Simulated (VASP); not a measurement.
Crystal: K2TaH6.

```
K Ta H
1.0
    -3.15493    3.15493    3.24375
     3.15493   -3.15493    3.24375
     3.15493    3.15493   -3.24375
K Ta H
2 1 6
Cartesian
  0.0000 3.1549 1.6219
  3.1549 0.0000 1.6219
  0.0000 0.0000 0.0000
  1.8538 1.8538 3.2438
  -1.8538 1.8538 3.2438
  1.3012 1.3012 0.0000
  1.8538 -1.8538 3.2438
  0.0000 0.0000 4.2173
  0.0000 0.0000 2.2702
```

The cell was generated, and may not be a known phase.

* Program: VASP 6.6.1
* Task: relaxation of cell and atoms
* Functional: PBE
* Potentials or basis: VASP PAW PBE potentials, release 64 (K_sv, Ta_pv, H)
* Cutoff: 600 eV
* k mesh: 4 × 4 × 4
* Occupations: gaussian, width 0.1 eV
* Spin: no spin polarisation

At the start: pressure 1.4 GPa; volume 14.35 Å³/atom.

Problem. Where does the relaxation end?

Solution. Over 23 steps the energy falls by 190.3 meV/atom and the volume is 17.97 Å³/atom (+25.2 %); space group I4/mmm (No. 139, to 0.1 Å) before and after.

Step by step:
```csv
step,energy change (eV),largest force (eV/Å),pressure (GPa),volume (Å³)
1,0.0000,1.9570,1.41,129.15
2,-0.4875,1.7214,0.11,131.46
3,-0.7189,0.8028,-0.35,134.92
4,-0.7361,0.9379,-0.44,134.11
5,-0.9467,0.3316,1.62,134.17
6,-0.9777,0.3110,2.87,134.19
7,-1.1707,0.1607,2.57,139.32
8,-1.3083,0.7821,2.53,148.80
9,-1.4714,0.5428,-0.56,162.05
10,-1.4741,0.5785,-0.90,163.92
11,-1.5260,0.2498,-0.65,164.84
12,-1.5488,0.1785,-0.31,165.84
13,-1.5921,0.1872,0.07,165.57
14,-1.6279,0.4548,1.06,164.62
15,-1.6589,0.3736,0.59,166.12
16,-1.6839,0.2265,-0.22,168.84
17,-1.6954,0.1040,-0.35,168.64
18,-1.6986,0.0260,-0.45,168.47
19,-1.7023,0.0682,-0.27,167.18
20,-1.7058,0.1583,0.12,164.51
21,-1.7089,0.0981,0.09,163.80
22,-1.7123,0.0572,0.02,162.00
23,-1.7131,0.0389,-0.05,161.69
```

Final structure:
```xyz
9
Lattice="-3.0930 3.0930 4.2252 3.0930 -3.0930 4.2252 3.0930 3.0930 -4.2252" Properties=species:S:1:pos:R:3 pbc="T T T"
K     0.0000    3.0930    2.1126
K     3.0930    0.0000    2.1126
Ta   -3.0930    3.0930    4.2252
H     1.7605    1.7605    4.2252
H    -1.7605    1.7605    4.2252
H     1.3325    1.3325    0.0000
H     1.7605   -1.7605    4.2252
H     0.0000    0.0000    6.5620
H     0.0000    0.0000    1.8885
```

Caveat: the volume moved by over 15 % at a fixed basis, so the end points are rough; an odd number of electrons without spin polarisation forces a metal; a magnetic or distorted state may lie lower.

The PBE cell relaxation behind this (9 atoms in its input) took 21 min of wall time on one MPI rank of Intel Xeon 6975P-C (Granite Rapids). Command: `mpirun -np 1 vasp_std > vasp.out`. The host was shared with other jobs.
